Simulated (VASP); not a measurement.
Crystal: As3Se2.

```xyz
5
Lattice="4.2000 0.0000 0.0000 -2.1000 3.6373 0.0000 0.0000 0.0000 8.0000" Properties=species:S:1:pos:R:3 pbc="T T T"
As    2.1000    1.2124    2.9600
As    0.0000    2.4249    5.0400
As    0.0000    0.0000    0.0000
Se    0.0000    2.4249    1.8400
Se    2.1000    1.2124    6.1600
```

* Program: VASP 6.6.1
* Task: relaxation of cell and atoms
* Functional: PBE
* Potentials or basis: VASP PAW PBE potentials, release 64 (As, Se)
* Cutoff: 500 eV
* k mesh: 5 × 5 × 2
* Occupations: gaussian, width 0.2 eV
* Spin: no spin polarisation

At the start: pressure -1.9 GPa; volume 24.44 Å³/atom.

Question: How do energy, volume and symmetry change on relaxing?

Answer: Over 28 steps the energy falls by 487.0 meV/atom and the volume is 26.09 Å³/atom (+6.7 %); space group P-3m1 (No. 164, to 0.1 Å) before and after.

The path:
```csv
step,energy change (eV),largest force (eV/Å),pressure (GPa),volume (Å³)
1,0.0000,1.7348,-1.90,122.21
2,-0.4140,1.6380,-0.90,117.15
3,-1.1595,1.7715,5.93,102.60
4,-1.4140,1.7738,4.59,103.99
5,-1.8652,1.2492,3.38,108.15
6,-1.8885,1.4079,3.84,109.58
7,-2.1059,0.8680,0.27,114.99
8,-2.1757,0.5418,-2.43,120.34
9,-2.2873,0.1809,-1.46,118.46
10,-2.3267,0.4305,-0.39,116.80
11,-2.3270,0.4882,-0.26,116.62
12,-2.3556,0.2166,-0.11,115.74
13,-2.3624,0.2186,0.03,115.06
14,-2.3665,0.1593,0.14,115.08
15,-2.3718,0.1271,0.47,115.13
16,-2.3750,0.1437,0.29,115.71
17,-2.3819,0.1880,-0.22,117.44
18,-2.3868,0.2496,-1.05,120.94
19,-2.3882,0.2372,-1.04,121.11
20,-2.3923,0.1970,-1.00,121.62
21,-2.3999,0.1064,-0.88,122.63
22,-2.4105,0.1132,-0.57,124.62
23,-2.4002,0.6739,0.40,128.51
24,-2.4112,0.3124,-0.23,125.94
25,-2.4192,0.2943,-0.10,126.63
26,-2.4316,0.2559,0.38,128.57
27,-2.4320,0.2426,0.56,129.20
28,-2.4351,0.0246,-0.06,130.45
```

Final structure:
```yaml
crystal:
  lattice:
    - [3.66121, 0.00000, 0.00000]
    - [-1.83061, 3.17070, 0.00000]
    - [0.00000, 0.00000, 11.23725]
  atoms:
    - { symbol: As, position: [0.66667, 0.33333, 0.43875] }
    - { symbol: As, position: [0.33333, 0.66667, 0.56125] }
    - { symbol: As, position: [0.00000, 0.00000, 0.00000] }
    - { symbol: Se, position: [0.33333, 0.66667, 0.14047] }
    - { symbol: Se, position: [0.66667, 0.33333, 0.85953] }
```

Caveat: the k points lie up to 0.40 Å⁻¹ apart in the final cell, too coarse for converged energies and pressures of a metal; a cell axis changed by over 15 % at a fixed basis, so the end point is rough; this functional lacks dispersion, which binds layers or chains, so the pressure and a relaxed spacing across them are unreliable; an odd number of electrons without spin polarisation forces a metal; a magnetic or distorted state may lie lower.

Timing: the PBE cell relaxation behind this (5 atoms in its input) took 6.5 min on one MPI rank of Intel Xeon 8481C. Launch command: `mpirun -np 1 vasp_std > vasp.out`. The host was shared with other jobs.
